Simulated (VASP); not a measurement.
Set up this calculation in VASP 6.6.1, as the native input.

```yaml
Task: single point
Functional: PBE
Dispersion: D3(BJ)
Potentials_or_basis: VASP PAW PBE potentials, release 64 (Mg, O)
Cutoff: 600 eV
k_mesh: 10 × 10 × 10
Occupations: gaussian, width 0.02 eV
Spin: no spin polarisation
Dipole_correction: no
Further_INCAR_settings: ALGO = Normal; EDIFF = 1e-06; NBANDS = 11
```

The structure of MgO lies in POSCAR:

```
MgO
1.0
    0.0000000000      2.1038527155      2.1038527155
    2.1038527155      0.0000000000      2.1038527155
    2.1038527155      2.1038527155      0.0000000000
Mg O
1 1
Direct
    0.0000000000      0.0000000000      0.0000000000
    0.5000000000      0.5000000000      0.5000000000
```

These files were run (other wordings do the same):

INCAR

```
  ALGO = Normal
  EDIFF = 1E-6
  ENCUT = 600
  GGA = PE
  GGA_COMPAT = F
  ISIF = 2
  ISMEAR = 0
  IVDW = 12
  LASPH = T
  LCHARG = F
  LREAL = F
  LWAVE = F
  NBANDS = 11
  NELM = 120
  PREC = Accurate
  SIGMA = 0.02
```

KPOINTS

```
k-points
0
Gamma
  10 10 10
```

Potentials or basis: VASP PAW PBE potentials, release 64 (Mg, O).

Run with:

```sh
$ cat potpaw_PBE.64/Mg/POTCAR potpaw_PBE.64/O/POTCAR > POTCAR
$ mpirun -np 1 vasp_std > vasp.out
```

Results of the run:

- Pressure: -1.0 GPa
- Band gap on the k mesh: 4.76 eV
- Dispersion energy per atom: -0.294 eV

Wall time 7 s on 1 thread of Intel Xeon 8481C, with other jobs on the host, peak memory 0.16 GiB.
